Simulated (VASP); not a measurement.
# HS (Imm2) in VASP: notebook

Runs on HS. Level: PBE. Tasks: single point, relaxation of cell and atoms.

Everything below comes from runs of VASP 6.6.1. Logs are shortened: lines on timing, memory, paths and dates and some standing lists are left out, and cuts for length are marked.

**1. The cell of the first run**

Symmetry: Imm2, No. 44, orthorhombic system. The conventional cell has a = 2.827 Å, b = 2.866 Å, c = 7.003 Å, α = 90.00°, β = 90.00°, γ = 90.00°. Within 1.8 Å of H (site symmetry mm2) lie 1 S at 1.36 Å. Within 1.8 Å of S (site symmetry mm2) lie 1 H at 1.36 Å.

**2. Single point, PBE**

INCAR reads:

```
ALGO     = Normal         # electronic algorithm
EDIFF    = 1E-6           # SCF threshold, eV
ENCUT    = 520            # plane-wave cutoff, eV
GGA      = PE             # functional
ISIF     = 2              # what is computed and relaxed
ISMEAR   = 0              # smearing method
LASPH    = T              # aspherical terms in the spheres
LCHARG   = F              # write CHGCAR
LREAL    = F              # projectors in reciprocal space
LWAVE    = F              # write WAVECAR
NBANDS   = 10             # bands
NELM     = 80             # most SCF steps
PREC     = Accurate       # precision mode
SIGMA    = 0.1            # smearing width, eV
```

KPOINTS reads:

```
k-points
0
Gamma
  6 6 6
```

POSCAR reads:

```
HS
1.0
   -1.4133522720      1.4328843497      3.5014763830
    1.4133522720     -1.4328843497      3.5014763830
    1.4133522720      1.4328843497     -3.5014763830
H S
1 1
Direct
    0.7371819929      0.7371819929      0.0000000000
    0.9308180071      0.9308180071      0.0000000000
```

Potentials or basis: VASP PAW PBE potentials, release 64 (H, S).

Command:

```
$ cat potpaw_PBE.64/H/POTCAR potpaw_PBE.64/S/POTCAR > POTCAR
$ mpirun -np 1 vasp_std > vasp.out
```

OUTCAR:

```text
EDIFF = 1E-6
   ENCUT = 520
   GGA = PE
   ISIF = 2
   ISMEAR = 0
   LASPH = T
   LREAL = F
   NELM = 80
   PREC = Accurate

 ion  position               nearest neighbor table
   1  0.737  0.737  0.000-   2 1.36
   2  0.931  0.931  0.000-   1 1.36

  LATTYP: Found a body centered orthorhombic cell.
 ALAT       =     2.8267045440
 B/A-ratio  =     1.0138196811
 C/A-ratio  =     2.4774265074

  Lattice vectors:

 A1 = (  -1.4133522720,   1.4328843497,   3.5014763830)
 A2 = (   1.4133522720,  -1.4328843497,   3.5014763830)
 A3 = (   1.4133522720,   1.4328843497,  -3.5014763830)

Analysis of symmetry for initial positions (statically):
=====================================================================
 Subroutine PRICEL returns:
 Original cell was already a primitive cell.

 Routine SETGRP: Setting up the symmetry group for a
 body centered orthorhombic supercell.

 Subroutine GETGRP returns: Found  4 space group operations
 (whereof  4 operations were pure point group operations)
 out of a pool of  8 trial point group operations.

The static configuration has the point symmetry C_2v.

Analysis of symmetry for dynamics (positions and initial velocities):
=====================================================================
 Subroutine PRICEL returns:
 Original cell was already a primitive cell.

 Routine SETGRP: Setting up the symmetry group for a
 body centered orthorhombic supercell.

 Subroutine GETGRP returns: Found  4 space group operations
 (whereof  4 operations were pure point group operations)
 out of a pool of  8 trial point group operations.

The dynamic configuration has the point symmetry C_2v.

 Subroutine INISYM returns: Found  4 space group operations
 (whereof  4 operations are pure point group operations),
 and found     1 'primitive' translations

----------------------------------------------------------------------------------------

                                     Primitive cell

  volume of cell :      28.3643

  direct lattice vectors                    reciprocal lattice vectors
    -1.413352272  1.432884350  3.501476383     0.000000000  0.348946515  0.142796908
     1.413352272 -1.432884350  3.501476383     0.353768844  0.000000000  0.142796908
     1.413352272  1.432884350 -3.501476383     0.353768844  0.348946515  0.000000000

  length of vectors
     4.038695218  4.038695218  4.038695218     0.377033987  0.381501444  0.496906496

  position of ions in fractional coordinates (direct lattice)
     0.737181993  0.737181993  0.000000000
     0.930818007  0.930818007  0.000000000

  ion indices of the primitive-cell ions
   primitive index   ion index
                 1           1
                 2           2

----------------------------------------------------------------------------------------

 KPOINTS: k-points

Automatic generation of k-mesh.
 Grid dimensions read from file:
 generate k-points for:    6    6    6

 Generating k-lattice:

  Cartesian coordinates                     Fractional coordinates (reciprocal lattice)
     0.000000000  0.058157752  0.023799485     0.166666667  0.000000000  0.000000000
     0.058961474  0.000000000  0.023799485     0.000000000  0.166666667  0.000000000
     0.058961474  0.058157752  0.000000000     0.000000000  0.000000000  0.166666667

  Length of vectors
     0.062838998  0.063583574  0.082817749

  Shift w.r.t. Gamma in fractional coordinates (k-lattice)
     0.000000000  0.000000000  0.000000000

 Subroutine IBZKPT returns following result:
 ===========================================

 Found     46 irreducible k-points:

 Following reciprocal coordinates:
            Coordinates               Weight
  0.000000  0.000000  0.000000      1.000000
  0.166667 -0.000000  0.000000      4.000000
  0.333333 -0.000000  0.000000      4.000000
  0.500000 -0.000000  0.000000      2.000000
 -0.000000  0.166667  0.000000      4.000000
  0.166667  0.166667  0.000000      8.000000
[... 16 lines left out ...]
 -0.166667  0.166667  0.166667      2.000000
  0.166667  0.333333  0.166667      4.000000
 [... further k-points ...]
   k-points           NKPTS =     46   k-points in BZ     NKDIM =     46   number of bands    NBANDS=     10
   number of dos      NEDOS =    301   number of ions     NIONS =      2
   total plane-waves  NPLWV =  27000
   dimension x,y,z NGX =    30 NGY =   30 NGZ =   30
   dimension x,y,z NGXF=    60 NGYF=   60 NGZF=   60
   ions per type =               1   1
   NGX,Y,Z   is equivalent  to a cutoff of  12.35, 12.35, 12.35 a.u.
   NGXF,Y,Z  is equivalent  to a cutoff of  24.70, 24.70, 24.70 a.u.
 SYSTEM =  unknown system
   PREC   = accura    normal or accurate (medium, high low for compatibility)
   ISTART =      0    job   : 0-new  1-cont  2-samecut
   ICHARG =      2    charge: 1-file 2-atom 10-const
   ISPIN  =      1    spin polarized calculation?
   LNONCOLLINEAR =      F non collinear calculations
   LSORBIT =      F    spin-orbit coupling
   LASPH  =      T    aspherical Exc in radial PAW
   ENCUT  =  520.0 eV  38.22 Ry    6.18 a.u.   7.51  7.51  7.51*2*pi/ulx,y,z
   NELM   =     80;   NELMIN=  2; NELMDL= -5     # of ELM steps
   EDIFF  = 0.1E-05   stopping-criterion for ELM
   LREAL  =      F    real-space projection
   EDIFFG = 0.1E-04   stopping-criterion for IOM
   NSW    =      0    number of steps for IOM
   IBRION =     -1    ionic relax: 0-MD 1-quasi-New 2-CG
   NFREE  =      0    steps in history (QN), initial steepest desc. (CG)
   ISIF   =      2    stress and relaxation
   ISYM   =      2    0-nonsym 1-usesym 2-fastsym
   POTIM  = 0.5000    time-step for ionic-motion
   TEBEG  =    0.0;   TEEND  =   0.0 temperature during run
   PSTRESS=    0.0 pullay stress
   NELECT =       7.0000    total number of electrons
   NUPDOWN=      -1.0000    fix difference up-down
   EMIN   =  10.00;   EMAX   =-10.00  energy-range for DOS
   EFERMI =   0.00;   METHOD = LEGACY
   ISMEAR =     0;   SIGMA  =   0.10  broadening in eV -4-tet -1-fermi 0-gaus
   EFERMI_NEDOS =   21; number of points for ismear=-14 and -15
   IALGO  =     38    algorithm
   IMIX   =      4    mixing-type and parameters
     AMIX     =   0.40;   BMIX     =  1.00
     AMIX_MAG =   1.60;   BMIX_MAG =  1.00
  volume/ion in A,a.u.               =      14.18        95.71
  Fermi-wavevector in a.u.,A,eV,Ry     =   1.026873  1.940508 14.346901  1.054467
  Thomas-Fermi vector in A             =   2.160788
   LORBIT       =      0    0 simple, 1 ext, 2 COOP (PROOUT), +10 PAW based schemes
   GGA     = PE    functional components
   LHFCALC =     F    Hartree Fock is set to
   AEXX    =    0.0000 exact exchange contribution
   IVDW    =     0    specifies the selected vdW correction
   LEPSILON=     F    determine dielectric tensor
   LRPA    =     F    only Hartree local field effects (RPA)
 non-spin polarized calculation
 Gauss-broadening in eV      SIGMA  =   0.10
  energy-cutoff  :      520.00
  volume of cell :       28.36
 maximum number of plane-waves:       781
   NGX = 15   NGY = 15   NGZ = 15

 number of electron       7.0000000 magnetization

 Free energy of the ion-electron system (eV)
  ---------------------------------------------------
  ext. energy  EPLUGINS =         0.00000000
  ---------------------------------------------------
  free energy    TOTEN  =        -7.00474427 eV

  energy without entropy =       -6.99847907  energy(sigma->0) =       -7.00161167

 E-fermi :   2.7874     XC(G=0):  -8.8025

 val. band max:        2.7705280215   @ k =  -0.1667   0.3333  -0.0000
 cond. band min:       2.8358012811   @ k =  -0.3333   0.1667  -0.0000
 fundamental gap:      0.0652732596
 Fermi energy:         2.7874102226

 k-point     1 :       0.0000    0.0000    0.0000
  band No.  band energies     occupation
      1     -12.1820      2.00000
      2      -2.2237      2.00000
      3       3.9982      0.00000
      4       4.2417      0.00000
      5       4.4931      0.00000
      6      11.3957      0.00000
      7      11.9285      0.00000
      8      15.5159      0.00000
      9      15.8724      0.00000
     10      16.3124      0.00000

 k-point     2 :       0.1667   -0.0000    0.0000
  band No.  band energies     occupation
      1     -11.8444      2.00000
      2      -2.3614      2.00000
      3       1.9589      2.00000
      4       4.3988      0.00000
      5       5.1943      0.00000
      6      11.7251      0.00000
      7      12.4451      0.00000
      8      14.2344      0.00000
      9      16.3585      0.00000
     10      18.5662      0.00000

 k-point     3 :       0.3333   -0.0000    0.0000
  band No.  band energies     occupation
      1     -11.0241      2.00000
      2      -2.6773      2.00000
      3      -0.7575      2.00000
      4       4.7479      0.00000
      5       6.1546      0.00000
      6      10.6405      0.00000
      7      12.7364      0.00000
      8      17.0424      0.00000
      9      17.2229      0.00000
     10      18.2402      0.00000

 k-point     4 :       0.5000   -0.0000    0.0000
  band No.  band energies     occupation
      1     -10.4945      2.00000
      2      -3.0846      2.00000
      3      -1.6858      2.00000
      4       4.9441      0.00000
      5       6.1180      0.00000
      6      11.4262      0.00000
      7      13.5515      0.00000
      8      15.3993      0.00000
      9      16.6152      0.00000
     10      18.7920      0.00000
[... 222 lines left out ...]
 k-point    22 :       0.3333    0.1667    0.1667
  band No.  band energies     occupation
      1      -9.5247      2.00000
      2      -2.0376      2.00000
      3      -0.9970      2.00000
      4       0.3722      2.00000
      5       7.7286      0.00000
      6       9.3136      0.00000
      7      11.5035      0.00000
      8      11.8171      0.00000
      9      17.9378      0.00000
     10      19.1724      0.00000

 k-point    23 :      -0.1667    0.1667    0.1667
  band No.  band energies     occupation
      1     -11.0436      2.00000
      2      -2.0478      2.00000
      3      -0.8737      2.00000
      4       4.6055      0.00000
      5       6.1362      0.00000
      6       9.3067      0.00000
      7      12.8017      0.00000
      8      16.9175      0.00000
      9      17.4789      0.00000
     10      18.3248      0.00000

 k-point    24 :       0.1667    0.3333    0.1667
  band No.  band energies     occupation
      1      -9.4814      2.00000
      2      -2.0321      2.00000
      3      -1.1234      2.00000
      4       0.4858      2.00000
      5       7.7519      0.00000
      6       9.2525      0.00000
      7      11.5555      0.00000
      8      11.7144      0.00000
      9      17.9719      0.00000
     10      19.1853      0.00000

 [... further k-points ...]

------------------------ aborting loop because EDIFF is reached ----------------------------------------

  FORCE on cell =-STRESS in cart. coord.  units (eV):
  Direction    XX          YY          ZZ          XY          YZ          ZX
  --------------------------------------------------------------------------------------
  -------------------------------------------------------------------------------------
  Total       -0.0330845     -0.0445597     -0.0698470      0.0000000      0.0000000      0.0000000
  in kB       -1.8687988     -2.5169841     -3.9453517      0.0000000      0.0000000      0.0000000
  external PRESSURE =      -2.7770449 kB  Pullay stress =       0.0000000 kB

 VOLUME and BASIS-vectors are now :
 -----------------------------------------------------------------------------
  energy-cutoff  :      520.00
  volume of cell :       28.36
      direct lattice vectors                 reciprocal lattice vectors
    -1.413352272  1.432884350  3.501476383     0.000000000  0.348946515  0.142796908
     1.413352272 -1.432884350  3.501476383     0.353768844  0.000000000  0.142796908
     1.413352272  1.432884350 -3.501476383     0.353768844  0.348946515  0.000000000

 POSITION                                       TOTAL-FORCE (eV/Angst)
 -----------------------------------------------------------------------------------
      0.00000      0.00000      5.16245         0.000000      0.000000      0.088252
      0.00000      0.00000      6.51847        -0.000000     -0.000000     -0.088252
 -----------------------------------------------------------------------------------
    total drift:                                0.000002      0.000002      0.000046

  FREE ENERGIE OF THE ION-ELECTRON SYSTEM (eV)
  ---------------------------------------------------
  free  energy   TOTEN  =        -7.0047442651 eV

  energy  without entropy=       -6.9984790748  energy(sigma->0) =       -7.00161167
```

It took 13 s on 1 thread of AMD EPYC 7R13 (Zen 3), shared host; peak memory 0.13 GiB.

What came out:

* Free energy: -7.0047 eV
* Pressure: -0.3 GPa
* Largest force: 0.088 eV/Å
* Band gap on the k mesh: zero (an odd number of electrons rules out a gap without spin polarisation)

Forces on the atoms (eV/Å):
```
H    0.000  0.000  0.088
S    0.000  0.000 -0.088
```

Stress tensor (GPa, compression positive):
```
-0.19  0.00  0.00
 0.00 -0.25  0.00
 0.00  0.00 -0.39
```

Caveat: the k points lie up to 0.40 Å⁻¹ apart, too coarse for converged energies and pressures of a metal; this functional lacks dispersion, which holds the molecules together, so the pressure and a relaxed volume are unreliable; an odd number of electrons without spin polarisation forces a metal; a magnetic or distorted state may lie lower.

(Continued in part 2 of 2.)

The gap in the log of VASP goes by the Fermi energy; the results here count the filled bands.